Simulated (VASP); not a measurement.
# Ba3BO (P1) in VASP: single point with PBE

Aim: the single point of Ba3BO with PBE.

Everything below comes from runs of VASP 6.6.1. Logs are shortened: lines on timing, memory, paths and dates and some standing lists are left out, and cuts for length are marked.

### Step 1. The cell of the first run

The typed cell holds 5 atoms: a = 5.179 Å, b = 5.176 Å, c = 5.161 Å, α = 89.97°, β = 89.92°, γ = 90.06°.

### Step 2. Single point, PBE

Contents of POSCAR:

```
Ba3BO
1.0
    5.1788190000     -0.0026590000      0.0036620000
   -0.0026590000      5.1756300000      0.0011530000
    0.0036620000      0.0011530000      5.1605510000
B Ba O
1 3 1
Direct
    0.4806900000      0.4927480000      0.5069680000
    0.4961500000      0.0287170000      0.0043890000
    0.9798600000      0.4850130000      0.9881640000
    0.9987340000      0.9846300000      0.4872040000
    0.9976870000      0.0004880000      0.0131870000
```

Contents of INCAR.step1:

```
PREC = Accurate ; ENCUT = 520
EDIFF = 1E-6 ; ISMEAR = 0
SIGMA = 0.0413 ; LREAL = False
LASPH = True ; NELM = 120
ALGO = Normal ; ISIF = 2
LWAVE = False ; LCHARG = True
GGA = PE ; NBANDS = 28
GGA_COMPAT = False ; NEDOS = 2001
LORBIT = 11
```

Contents of KPOINTS.step1:

```
Automatic mesh
0
Gamma
  4 4 4
  0.5 0.5 0
```

Contents of INCAR.step2:

```
PREC = Accurate ; ENCUT = 520
EDIFF = 1E-6 ; ISMEAR = -5
SIGMA = 0.0413 ; LREAL = False
LASPH = True ; NELM = 120
ALGO = Normal ; ISIF = 2
LWAVE = False ; LCHARG = False
GGA = PE ; LORBIT = 10
NBANDS = 28 ; NEDOS = 2001
ICHARG = 11 ; GGA_COMPAT = False
```

Contents of KPOINTS.step2:

```
Automatic mesh
0
Gamma
  6 6 6
```

Potentials or basis: VASP PAW PBE potentials, release 64 (B, Ba_sv, O).

Run with:

```console
> cat potpaw_PBE.64/B/POTCAR potpaw_PBE.64/Ba_sv/POTCAR potpaw_PBE.64/O/POTCAR > POTCAR
> cp INCAR.step1 INCAR
> cp KPOINTS.step1 KPOINTS
> mpirun -np 1 vasp_std > vasp.out
> cp INCAR.step2 INCAR
> cp KPOINTS.step2 KPOINTS
> mpirun -np 1 vasp_std > vasp.out
```

OUTCAR:

```text
PREC = Accurate
   ENCUT = 520
   EDIFF = 1E-6
   ISMEAR = -5
   LREAL = False
   LASPH = True
   NELM = 120
   ISIF = 2
   GGA = PE
   LORBIT = 10
   ICHARG = 11

 ion  position               nearest neighbor table
   1  0.481  0.493  0.507-
   2  0.496  0.029  0.004-   5 2.59   5 2.60   3 3.44   3 3.57   4 3.59   4 3.61   4 3.72   4 3.73
                             3 3.77   3 3.88
   3  0.980  0.485  0.988-   5 2.51   5 2.67   2 3.44   2 3.57   4 3.65   4 3.65   4 3.66   4 3.66
                             2 3.77   2 3.88
   4  0.999  0.985  0.487-   5 2.45   5 2.72   2 3.59   2 3.61   3 3.65   3 3.65   3 3.66   3 3.66
                             2 3.72   2 3.73
   5  0.998  0.000  0.013-   4 2.45   3 2.51   2 2.59   2 2.60   3 2.67   4 2.72

  LATTYP: Found a triclinic cell.
 ALAT       =     5.1605524281
 B/A-ratio  =     1.4165968104
 C/A-ratio  =     1.0035400375
 COS(alpha) =     0.0002728902
 COS(beta)  =     0.0014166095
 COS(gamma) =     0.7062328047

  Lattice vectors:

 A1 = (  -0.0036620000,  -0.0011530000,  -5.1605510000)
 A2 = (  -0.0010030000,  -5.1767830000,  -5.1617040000)
 A3 = (  -5.1788190000,   0.0026590000,  -0.0036620000)

Analysis of symmetry for initial positions (statically):
=====================================================================
 Subroutine PRICEL returns:
 Original cell was already a primitive cell.

 Routine SETGRP: Setting up the symmetry group for a
 triclinic supercell.

 Subroutine GETGRP returns: Found  1 space group operations
 (whereof  1 operations were pure point group operations)
 out of a pool of  2 trial point group operations.

The static configuration has the point symmetry C_1 .

Analysis of symmetry for dynamics (positions and initial velocities):
=====================================================================
 Subroutine PRICEL returns:
 Original cell was already a primitive cell.

 Routine SETGRP: Setting up the symmetry group for a
 triclinic supercell.

 Subroutine GETGRP returns: Found  1 space group operations
 (whereof  1 operations were pure point group operations)
 out of a pool of  2 trial point group operations.

The dynamic configuration has the point symmetry C_1 .

 Subroutine INISYM returns: Found  1 space group operations
 (whereof  1 operations are pure point group operations),
 and found     1 'primitive' translations

[... 111 lines left out ...]
   TEBEG  =    0.0;   TEEND  =   0.0 temperature during run
   PSTRESS=    0.0 pullay stress
   NELECT =      39.0000    total number of electrons
   NUPDOWN=      -1.0000    fix difference up-down
   EMIN   =  10.00;   EMAX   =-10.00  energy-range for DOS
   EFERMI =   0.00;   METHOD = LEGACY
   ISMEAR =    -5;   SIGMA  =   0.04  broadening in eV -4-tet -1-fermi 0-gaus
   EFERMI_NEDOS =   21; number of points for ismear=-14 and -15
   IALGO  =     38    algorithm
   IMIX   =      4    mixing-type and parameters
     AMIX     =   0.40;   BMIX     =  1.00
     AMIX_MAG =   1.60;   BMIX_MAG =  1.00
  volume/ion in A,a.u.               =      27.66       186.69
  Fermi-wavevector in a.u.,A,eV,Ry     =   1.073494  2.028610 15.679223  1.152390
  Thomas-Fermi vector in A             =   2.209295
   LORBIT       =     10    0 simple, 1 ext, 2 COOP (PROOUT), +10 PAW based schemes
   GGA     = PE    functional components
   LHFCALC =     F    Hartree Fock is set to
   AEXX    =    0.0000 exact exchange contribution
   IVDW    =     0    specifies the selected vdW correction
   LEPSILON=     F    determine dielectric tensor
   LRPA    =     F    only Hartree local field effects (RPA)
 non-spin polarized calculation
 Fermi weights with tetrahedron method with Bloechl corrections
  energy-cutoff  :      520.00
  volume of cell :      138.32
 maximum number of plane-waves:      3770
 NGX is ok and might be reduce to    40

 number of electron      39.0000004 magnetization

 Free energy of the ion-electron system (eV)
  ---------------------------------------------------
  ext. energy  EPLUGINS =         0.00000000
  ---------------------------------------------------
  free energy    TOTEN  =       -19.17653787 eV

  energy without entropy =      -19.17653787  energy(sigma->0) =      -19.17653787

 E-fermi :   3.1753     XC(G=0):  -9.1708

 val. band max:        3.3114029066   @ k =   0.3333   0.3333   0.3333
 cond. band min:       3.1422147661   @ k =   0.1667  -0.1667   0.1667
 fundamental gap:     -0.1691881406
 Fermi energy:         3.1753125584

 k-point     1 :       0.0000    0.0000    0.0000
  band No.  band energies     occupation
      1     -25.2983      2.00000
      2     -24.8197      2.00000
      3     -24.7631      2.00000
      4     -15.1263      2.00000
      5     -11.3549      2.00000
      6     -11.2740      2.00000
[... 733 lines left out ...]
     27       6.7637      0.00000
     28       6.9122      0.00000

 [... further k-points ...]

------------------------ aborting loop because EDIFF is reached ----------------------------------------

  FORCE on cell =-STRESS in cart. coord.  units (eV):
  Direction    XX          YY          ZZ          XY          YZ          ZX
  --------------------------------------------------------------------------------------
  -------------------------------------------------------------------------------------
  Total        3.9625663      4.1077932      5.1294146      0.0603827     -0.2976508     -0.0065592
  in kB       45.8983901     47.5805520     59.4139887      0.6994120     -3.4476880     -0.0759754
  external PRESSURE =      50.9643103 kB  Pullay stress =       0.0000000 kB

 VOLUME and BASIS-vectors are now :
 -----------------------------------------------------------------------------
  energy-cutoff  :      520.00
  volume of cell :      138.32
      direct lattice vectors                 reciprocal lattice vectors
     5.178819000 -0.002659000  0.003662000     0.193094365  0.000099234 -0.000137045
    -0.002659000  5.175630000  0.001153000     0.000099234  0.193213254 -0.000043239
     0.003662000  0.001153000  5.160551000    -0.000137045 -0.000043239  0.193777864

 POSITION                                       TOTAL-FORCE (eV/Angst)
 -----------------------------------------------------------------------------------
      2.48995      2.54959      2.61856        -0.003336     -0.093582      0.000160
      2.56941      0.14731      0.02450        -0.187318     -0.072138     -0.109436
      5.07685      2.50878      5.10362         0.043828      0.878176     -0.236609
      5.17143      5.09399      2.51903         0.145110     -0.374982      0.892637
      5.16689     -0.00011      0.07171         0.001716     -0.337474     -0.546753
 -----------------------------------------------------------------------------------
    total drift:                                0.001490      0.004068     -0.000571

  FREE ENERGIE OF THE ION-ELECTRON SYSTEM (eV)
  ---------------------------------------------------
  free  energy   TOTEN  =       -19.1765378732 eV

  energy  without entropy=      -19.1765378732  energy(sigma->0) =      -19.17653787

 total charge

# of ion       s       p       d       tot
------------------------------------------
    1        0.727   0.676   0.000   1.404
    2        2.036   5.583   0.437   8.055
    3        2.037   5.582   0.436   8.055
    4        2.038   5.580   0.436   8.053
    5        1.569   3.466   0.000   5.035
--------------------------------------------------
tot          8.407  20.886   1.309  30.602
```

OUTCAR.step1:

```text
PREC = Accurate
   ENCUT = 520
   EDIFF = 1E-6
   ISMEAR = 0
   LREAL = False
   LASPH = True
   NELM = 120
   ISIF = 2
   GGA = PE
   LORBIT = 11
[... 986 lines left out ...]

  FREE ENERGIE OF THE ION-ELECTRON SYSTEM (eV)
  ---------------------------------------------------
  free  energy   TOTEN  =       -19.1459541090 eV

  energy  without entropy=      -19.1382155217  energy(sigma->0) =      -19.14208482

 total charge

# of ion       s       p       d       tot
------------------------------------------
    1        0.727   0.682   0.000   1.409
    2        2.036   5.583   0.427   8.045
    3        2.037   5.583   0.430   8.049
    4        2.038   5.580   0.446   8.064
    5        1.569   3.465   0.000   5.034
--------------------------------------------------
tot          8.406  20.893   1.302  30.601
```

Run time: 6.9 min. Hardware: 1 thread of Intel Xeon 8259CL, shared host; peak memory 0.51 GiB.

What came out:

```yaml
Valence_electrons_inside_the_program's_atomic_spheres: B 1.40; Ba 8.05; O 5.04
```

Levels at points of the mesh, in eV from the Fermi level:
```csv
k point,band 16,band 17,band 18,band 19,band 20,band 21,band 22,band 23,band 24,band 25
"(0.00, 0.00, 0.00)",-2.73,-2.62,-0.07,-0.01,0.04,0.09,0.18,1.05,1.09,1.13
"(0.50, 0.00, 0.00)",-2.86,-2.72,-1.54,-0.14,-0.07,0.56,1.80,2.47,2.58,2.82
"(0.00, 0.50, 0.00)",-2.83,-2.71,-1.54,-0.07,-0.04,0.46,1.72,2.54,2.68,2.96
"(0.50, 0.50, 0.00)",-4.53,-2.83,-0.69,-0.51,-0.49,1.96,2.06,2.60,2.72,2.95
"(0.00, 0.00, 0.50)",-2.87,-2.83,-1.54,-0.11,-0.07,0.52,1.77,2.45,2.60,2.97
"(0.50, 0.00, 0.50)",-4.53,-2.93,-0.64,-0.54,-0.49,2.02,2.09,2.70,2.71,2.91
"(0.00, 0.50, 0.50)",-4.51,-2.96,-0.70,-0.51,-0.48,1.99,2.04,2.63,2.71,3.00
"(0.50, 0.50, 0.50)",-4.84,-4.79,0.57,0.62,0.63,1.32,1.42,1.45,2.36,2.45
```

Caveat: spin-orbit coupling is left out, which moves the levels of the heavy elements.
